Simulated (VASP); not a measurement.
A run of VASP 6.6.1:

The input INCAR:

```
PREC = Accurate
ENCUT = 600
EDIFF = 1E-6
ISMEAR = 0
SIGMA = 0.01
LREAL = False
LASPH = True
NELM = 200
ALGO = Normal
ISIF = 2
LWAVE = False
LCHARG = False
MAGMOM = 0 0 0 0 0 0
LORBIT = 11
LSORBIT = True
GGA_COMPAT = False
LORBMOM = True
GGA = PS
NBANDS = 20
```

Contents of KPOINTS:

```
Automatic mesh
0
Gamma
  6 6 6
```

POSCAR

```
MgS
1.0
    0.0000000000      2.8539585547      2.7840131074
    2.8539585547      0.0000000000      2.7840131074
    2.8539585547      2.8539585547      0.0000000000
Mg S
1 1
Direct
    0.0000000000      0.0000000000      0.0000000000
    0.2500000000      0.2500000000      0.2500000000
```

Potentials or basis: VASP PAW PBE potentials, release 64 (Mg, S).

Launch:

```console
$ cat potpaw_PBE.64/Mg/POTCAR potpaw_PBE.64/S/POTCAR > POTCAR
$ mpirun -np 1 vasp_ncl > vasp.out
```

Hardware: 1 thread of Intel(R) Xeon(R) Processor (Emerald Rapids), with other jobs on the host.

Task: How long does it take, and how much memory?

Result: It took 74 s on 1 thread of Intel(R) Xeon(R) Processor (Emerald Rapids), on a shared host, peak memory 0.34 GiB. Counts: scf iterations 13, k points 41.
